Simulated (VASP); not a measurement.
# CuF (P6_3/mmc) in VASP: a series of runs

The runs below take CuF through relaxation of cell and atoms, single point, with PBE, r2SCAN, PBEsol, LDA.

Program: VASP 6.6.1. These are calculated values, not measurements. Logs are shortened: lines on timing, memory, paths and dates and some standing lists are left out, and cuts for length are marked.

### Step 1. The cell of the first run

Symmetry: P6_3/mmc, No. 194, hexagonal system. Conventional cell: a = 2.947 Å, b = 2.947 Å, c = 3.683 Å, α = 90.00°, β = 90.00°, γ = 120.00°. Cu (site symmetry -6m2) has 5 F at 1.70 to 1.84 Å within 2.3 Å. Within 2.3 Å of F (site symmetry -6m2) lie 5 Cu at 1.70 to 1.84 Å.

### Step 2. Relaxation of cell and atoms, PBE

INCAR

```
PREC = Accurate
ENCUT = 600
EDIFF = 1E-6
ISMEAR = -1
SIGMA = 0.02
LREAL = False
LASPH = True
NELM = 100
ALGO = Normal
ISIF = 3
LWAVE = False
LCHARG = False
GGA = PE
IBRION = 2
NSW = 80
EDIFFG = -0.005
```

KPOINTS

```
regular mesh
0
Gamma
  12 12 6
```

POSCAR

```
CuF
1.0
    2.9466817126      0.0000000000      0.0000000000
   -1.4733408563      2.5519012200      0.0000000000
    0.0000000000      0.0000000000      3.6831564000
Cu F
2 2
Direct
    0.3333333333      0.6666666667      0.2500000000
    0.6666666667      0.3333333333      0.7500000000
    0.6666666667      0.3333333333      0.2500000000
    0.3333333333      0.6666666667      0.7500000000
```

Potentials or basis: VASP PAW PBE potentials, release 64 (Cu, F).

Run with:

```sh
$ cat potpaw_PBE.64/Cu/POTCAR potpaw_PBE.64/F/POTCAR > POTCAR
$ mpirun -np 1 vasp_std > vasp.out
```

OUTCAR:

```text
PREC = Accurate
   ENCUT = 600
   EDIFF = 1E-6
   ISMEAR = -1
   LREAL = False
   LASPH = True
   NELM = 100
   ISIF = 3
   GGA = PE
   IBRION = 2
   NSW = 80
   EDIFFG = -0.005

 ion  position               nearest neighbor table
   1  0.333  0.667  0.250-   3 1.70   3 1.70   3 1.70   4 1.84   4 1.84   2 2.51   2 2.51   2 2.51
                             2 2.51   2 2.51   2 2.51
   2  0.667  0.333  0.750-   4 1.70   4 1.70   4 1.70   3 1.84   3 1.84   1 2.51   1 2.51   1 2.51
                             1 2.51   1 2.51   1 2.51
   3  0.667  0.333  0.250-   1 1.70   1 1.70   1 1.70   2 1.84   2 1.84
   4  0.333  0.667  0.750-   2 1.70   2 1.70   2 1.70   1 1.84   1 1.84

  LATTYP: Found a hexagonal cell.
 ALAT       =     2.9466817126
 C/A-ratio  =     1.2499335725

  Lattice vectors:

 A1 = (   2.9466817126,   0.0000000000,   0.0000000000)
 A2 = (  -1.4733408563,   2.5519012200,   0.0000000000)
 A3 = (   0.0000000000,   0.0000000000,   3.6831564000)

Analysis of symmetry for initial positions (statically):
=====================================================================
 Subroutine PRICEL returns:
 Original cell was already a primitive cell.

 Routine SETGRP: Setting up the symmetry group for a
 hexagonal supercell.

 Subroutine GETGRP returns: Found 24 space group operations
 (whereof 12 operations were pure point group operations)
 out of a pool of 24 trial point group operations.

The static configuration has the point symmetry D_3d.
 The point group associated with its full space group is D_6h.

Analysis of symmetry for dynamics (positions and initial velocities):
=====================================================================
 Subroutine PRICEL returns:
 Original cell was already a primitive cell.

 Routine SETGRP: Setting up the symmetry group for a
 hexagonal supercell.

 Subroutine GETGRP returns: Found 24 space group operations
 (whereof 12 operations were pure point group operations)
 out of a pool of 24 trial point group operations.

The dynamic configuration has the point symmetry D_3d.
 The point group associated with its full space group is D_6h.

 Subroutine INISYM returns: Found 24 space group operations
 (whereof 12 operations are pure point group operations),
 and found     1 'primitive' translations

----------------------------------------------------------------------------------------

                                     Primitive cell

  volume of cell :      27.6960

  direct lattice vectors                    reciprocal lattice vectors
     2.946681713  0.000000000  0.000000000     0.339364783  0.195932349  0.000000000
    -1.473340856  2.551901220  0.000000000     0.000000000  0.391864698  0.000000000
     0.000000000  0.000000000  3.683156400     0.000000000  0.000000000  0.271506255

  length of vectors
     2.946681713  2.946681713  3.683156400     0.391864698  0.391864698  0.271506255

  position of ions in fractional coordinates (direct lattice)
     0.333333333  0.666666667  0.250000000
     0.666666667  0.333333333  0.750000000
     0.666666667  0.333333333  0.250000000
     0.333333333  0.666666667  0.750000000

  ion indices of the primitive-cell ions
   primitive index   ion index
                 1           1
                 2           2
                 3           3
                 4           4

----------------------------------------------------------------------------------------

 KPOINTS: regular mesh

Automatic generation of k-mesh.
 Grid dimensions read from file:
 generate k-points for:   12   12    6

 Generating k-lattice:

  Cartesian coordinates                     Fractional coordinates (reciprocal lattice)
     0.028280399  0.016327696  0.000000000     0.083333333 -0.000000000  0.000000000
     0.000000000  0.032655391  0.000000000     0.000000000  0.083333333  0.000000000
     0.000000000  0.000000000  0.045251042     0.000000000  0.000000000  0.166666667

  Length of vectors
     0.032655391  0.032655391  0.045251042

  Shift w.r.t. Gamma in fractional coordinates (k-lattice)
     0.000000000  0.000000000  0.000000000

 Subroutine IBZKPT returns following result:
 ===========================================

 Found     76 irreducible k-points:

 Following reciprocal coordinates:
            Coordinates               Weight
  0.000000  0.000000  0.000000      1.000000
  0.083333 -0.000000  0.000000      6.000000
  0.166667  0.000000  0.000000      6.000000
  0.250000 -0.000000  0.000000      6.000000
  0.333333  0.000000  0.000000      6.000000
  0.416667  0.000000  0.000000      6.000000
[... 16 lines left out ...]
  0.250000 -0.000000  0.166667     12.000000
  0.333333  0.000000  0.166667     12.000000
 [... further k-points ...]
   k-points           NKPTS =     76   k-points in BZ     NKDIM =     76   number of bands    NBANDS=     22
   number of dos      NEDOS =    301   number of ions     NIONS =      4
   total plane-waves  NPLWV =  17280
   dimension x,y,z NGX =    24 NGY =   24 NGZ =   30
   dimension x,y,z NGXF=    48 NGYF=   48 NGZF=   60
   ions per type =               2   2
   NGX,Y,Z   is equivalent  to a cutoff of  13.54, 13.54, 13.54 a.u.
   NGXF,Y,Z  is equivalent  to a cutoff of  27.08, 27.08, 27.08 a.u.
 SYSTEM =  unknown system
   PREC   = accura    normal or accurate (medium, high low for compatibility)
   ISTART =      0    job   : 0-new  1-cont  2-samecut
   ICHARG =      2    charge: 1-file 2-atom 10-const
   ISPIN  =      1    spin polarized calculation?
   LNONCOLLINEAR =      F non collinear calculations
   LSORBIT =      F    spin-orbit coupling
   LASPH  =      T    aspherical Exc in radial PAW
   ENCUT  =  600.0 eV  44.10 Ry    6.64 a.u.   5.89  5.89  7.36*2*pi/ulx,y,z
   NELM   =    100;   NELMIN=  2; NELMDL= -5     # of ELM steps
   EDIFF  = 0.1E-05   stopping-criterion for ELM
   LREAL  =      F    real-space projection
   EDIFFG = -.5E-02   stopping-criterion for IOM
   NSW    =     80    number of steps for IOM
   IBRION =      2    ionic relax: 0-MD 1-quasi-New 2-CG
   NFREE  =      1    steps in history (QN), initial steepest desc. (CG)
   ISIF   =      3    stress and relaxation
   ISYM   =      2    0-nonsym 1-usesym 2-fastsym
   POTIM  = 0.5000    time-step for ionic-motion
   TEBEG  =    0.0;   TEEND  =   0.0 temperature during run
   PSTRESS=    0.0 pullay stress
   NELECT =      36.0000    total number of electrons
   NUPDOWN=      -1.0000    fix difference up-down
   EMIN   =  10.00;   EMAX   =-10.00  energy-range for DOS
   EFERMI =   0.00;   METHOD = LEGACY
   ISMEAR =    -1;   SIGMA  =   0.02  broadening in eV -4-tet -1-fermi 0-gaus
   EFERMI_NEDOS =   21; number of points for ismear=-14 and -15
   IALGO  =     38    algorithm
   IMIX   =      4    mixing-type and parameters
     AMIX     =   0.40;   BMIX     =  1.00
     AMIX_MAG =   1.60;   BMIX_MAG =  1.00
  volume/ion in A,a.u.               =       6.92        46.73
  Fermi-wavevector in a.u.,A,eV,Ry     =   1.786638  3.376256 43.430825  3.192076
  Thomas-Fermi vector in A             =   2.850179
   LORBIT       =      0    0 simple, 1 ext, 2 COOP (PROOUT), +10 PAW based schemes
   GGA     = PE    functional components
   LHFCALC =     F    Hartree Fock is set to
   AEXX    =    0.0000 exact exchange contribution
   IVDW    =     0    specifies the selected vdW correction
   LEPSILON=     F    determine dielectric tensor
   LRPA    =     F    only Hartree local field effects (RPA)
 conjugate gradient relaxation of ions
 non-spin polarized calculation
  energy-cutoff  :      600.00
  volume of cell :       27.70
 maximum number of plane-waves:       942
 NGX is ok and might be reduce to    24

--------------------------------------- Ionic step        1  -------------------------------------------

 number of electron      35.9999982 magnetization

 Free energy of the ion-electron system (eV)
  ---------------------------------------------------
  ext. energy  EPLUGINS =         0.00000000
  ---------------------------------------------------
  free energy    TOTEN  =        -2.86756206 eV

  energy without entropy =       -2.86478886  energy(sigma->0) =       -2.86617546

 E-fermi :  12.4141     XC(G=0): -14.0552

 val. band max:       12.4052361511   @ k =   0.2500   0.2500   0.5000
 cond. band min:      12.4369428254   @ k =   0.4167   0.1667   0.5000
 fundamental gap:      0.0317066744
 Fermi energy:        12.4140768009

 k-point     1 :       0.0000    0.0000    0.0000
  band No.  band energies     occupation
      1     -18.3400      2.00000
      2     -16.8952      2.00000
      3      -0.7831      2.00000
      4       0.2687      2.00000
      5       0.2687      2.00000
      6       0.8652      2.00000
[... 1916 lines left out ...]
  FREE ENERGIE OF THE ION-ELECTRON SYSTEM (eV)
  ---------------------------------------------------
  free  energy   TOTEN  =       -13.5765399846 eV

  energy  without entropy=      -13.5709237971  energy(sigma->0) =      -13.57373189

[... ionic steps 4 to 12 ...]

--------------------------------------- Ionic step       13  -------------------------------------------

 number of electron      36.0000034 magnetization

------------------------ aborting loop because EDIFF is reached ----------------------------------------

  FORCE on cell =-STRESS in cart. coord.  units (eV):
  Direction    XX          YY          ZZ          XY          YZ          ZX
  --------------------------------------------------------------------------------------
  -------------------------------------------------------------------------------------
  Total       -0.0129481     -0.0129481      0.0686286      0.0000000     -0.0000000      0.0000000
  in kB       -0.4077765     -0.4077765      2.1613394      0.0000000     -0.0000000      0.0000000
  external PRESSURE =       0.4485955 kB  Pullay stress =       0.0000000 kB
[... 61 lines left out ...]
  energy  without entropy=      -13.7072516688  energy(sigma->0) =      -13.71041373

--------------------------------------- Ionic step       15  -------------------------------------------

 number of electron      36.0000041 magnetization

 Free energy of the ion-electron system (eV)
  ---------------------------------------------------
  ext. energy  EPLUGINS =         0.00000000
  ---------------------------------------------------
  free energy    TOTEN  =       -13.71363883 eV

  energy without entropy =      -13.70722485  energy(sigma->0) =      -13.71043184

 E-fermi :   3.7706     XC(G=0): -10.3765

 val. band max:        3.7660299405   @ k =   0.3333   0.2500   0.5000
 cond. band min:       3.7711777022   @ k =   0.0000   0.0000   0.1667
 fundamental gap:      0.0051477617
 Fermi energy:         3.7705575860

 k-point     1 :       0.0000    0.0000    0.0000
  band No.  band energies     occupation
      1     -21.1795      2.00000
      2     -20.8062      2.00000
      3      -3.6210      2.00000
      4      -3.0634      2.00000
      5      -3.0634      2.00000
      6      -2.6898      2.00000
[... 622 lines left out ...]
  FREE ENERGIE OF THE ION-ELECTRON SYSTEM (eV)
  ---------------------------------------------------
  free  energy   TOTEN  =       -13.7136388299 eV

  energy  without entropy=      -13.7072248540  energy(sigma->0) =      -13.71043184

 reached required accuracy - stopping structural energy minimisation
```

It took 3.6 min on 1 thread of Intel Xeon 6975P-C (Granite Rapids), shared host; peak memory 0.18 GiB.

Results:

* Free energy: -13.7136 eV
* Relaxed volume: 12.72 Å³/atom
* Relaxed cell: a = 3.595 Å, b = 3.595 Å, c = 4.547 Å, α = 90.00°, β = 90.00°, γ = 120.00°
* Space group after relaxing (to 0.1 Å): P6_3/mmc (No. 194)
* Energy gained by relaxing: 2711.5 meV/atom
* Ionic steps: 15
* Pressure after relaxing: 0.0 GPa
* Band gap on the k mesh: zero (bands 18 and 19 overlap by 0.08 eV)

Step by step:
```
step  energy change (eV)  largest force (eV/Å)  pressure (GPa)  volume (Å³)
   1              0.0000                0.0000          252.08        27.70
   2              0.3769                0.0000          -67.00        98.32
   3            -10.7090                0.0000           -9.90        54.97
   4            -10.8182                0.0000           -4.44        52.57
   5            -10.8429                0.0000           -0.04        50.86
   6            -10.8405                0.0000            1.54        50.31
   7            -10.8417                0.0000            1.45        50.33
   8            -10.8438                0.0000            1.36        50.38
   9            -10.8454                0.0000            0.73        50.62
  10            -10.8458                0.0000           -0.34        51.01
  11            -10.8459                0.0000           -0.01        50.88
  12            -10.8459                0.0000            0.01        50.87
  13            -10.8460                0.0000            0.04        50.87
  14            -10.8460                0.0000           -0.02        50.88
  15            -10.8461                0.0000           -0.03        50.88
```

Final structure:
```yaml
crystal:
  lattice:
    - [3.59458, 0.00000, 0.00000]
    - [-1.79729, 3.11300, 0.00000]
    - [0.00000, 0.00000, 4.54691]
  atoms:
    - { symbol: Cu, position: [0.33333, 0.66667, 0.25000] }
    - { symbol: Cu, position: [0.66667, 0.33333, 0.75000] }
    - { symbol: F, position: [0.66667, 0.33333, 0.25000] }
    - { symbol: F, position: [0.33333, 0.66667, 0.75000] }
```

Caveat: the volume moved by over 15 % at a fixed basis, so the end points are rough; semilocal functionals underestimate gaps, and a narrow one can read as zero. With open d or f shells a metallic result of PBE can be an artefact of self-interaction; +U or a hybrid may open a gap.

### Step 3. Single point, r2SCAN

This run uses another cell than the first one, of 13.55 Å³/atom.

POSCAR

```
CuF
1.0
    3.5086571515      0.0000000000      0.0000000000
   -1.7543285757      3.0385862264      0.0000000000
    0.0000000000      0.0000000000      5.0825198637
Cu F
2 2
Direct
    0.3333333333      0.6666666667      0.2500000000
    0.6666666667      0.3333333333      0.7500000000
    0.6666666667      0.3333333333      0.2500000000
    0.3333333333      0.6666666667      0.7500000000
```

INCAR.step1

```
SYSTEM = CuF
PREC = Accurate
ENCUT = 520
ISMEAR = -1
SIGMA = 0.02
LREAL = .FALSE.
LASPH = .TRUE.
NELM = 80
NBANDS = 26
GGA = PE
ALGO = Normal
EDIFF = 1E-4
LWAVE = .TRUE.
LCHARG = .FALSE.
```

INCAR.step2

```
SYSTEM = CuF
PREC = Accurate
ENCUT = 520
EDIFF = 1E-7
ISMEAR = -1
SIGMA = 0.02
LREAL = .FALSE.
LASPH = .TRUE.
NELM = 80
ALGO = Normal
ISIF = 2
LWAVE = .FALSE.
LCHARG = .TRUE.
METAGGA = R2SCAN
LMIXTAU = .TRUE.
LELF = .TRUE.
LVHAR = .TRUE.
NBANDS = 26
ISTART = 1
```

KPOINTS

```
Automatic mesh
0
G
  12 12 6
  0 0 0
```

Potentials or basis: VASP PAW PBE potentials, release 64 (Cu, F).

Run with:

```sh
$ cat potpaw_PBE.64/Cu/POTCAR potpaw_PBE.64/F/POTCAR > POTCAR
$ cp INCAR.step1 INCAR
$ mpirun -np 1 vasp_std > vasp.out
$ cp INCAR.step2 INCAR
$ mpirun -np 1 vasp_std > vasp.out
```

Wall time 3.3 min (1 thread of Intel Xeon 6975P-C (Granite Rapids), shared host); peak memory 0.24 GiB.

The run converged. Its results:

* Free energy: -31.6197 eV
* Pressure: 0.2 GPa
* Band gap on the k mesh: zero (bands 18 and 19 overlap by 0.04 eV)

Stress tensor (GPa, compression positive):
```
 0.44  0.00  0.00
 0.00  0.44  0.00
 0.00  0.00 -0.22
```

Levels at points of the mesh, in eV from the Fermi level:
```csv
k point,band 15,band 16,band 17,band 18,band 19,band 20,band 21,band 22
"(0.00, 0.00, 0.00)",-0.75,-0.01,-0.01,0.02,0.02,4.07,5.41,11.81
"(0.50, 0.00, 0.00)",-0.80,-0.71,-0.66,-0.54,3.60,4.27,7.07,7.78
"(0.00, 0.00, 0.50)",0.00,0.00,0.00,0.00,0.77,0.77,9.87,9.87
"(0.50, 0.00, 0.50)",-0.59,-0.59,-0.56,-0.56,4.40,4.40,5.52,5.52
```

Caveat: semilocal functionals underestimate gaps, and a narrow one can read as zero; the PAW data sets were made with another functional, which shifts forces and pressure a little.

(Part 1 of 3 ends here.)
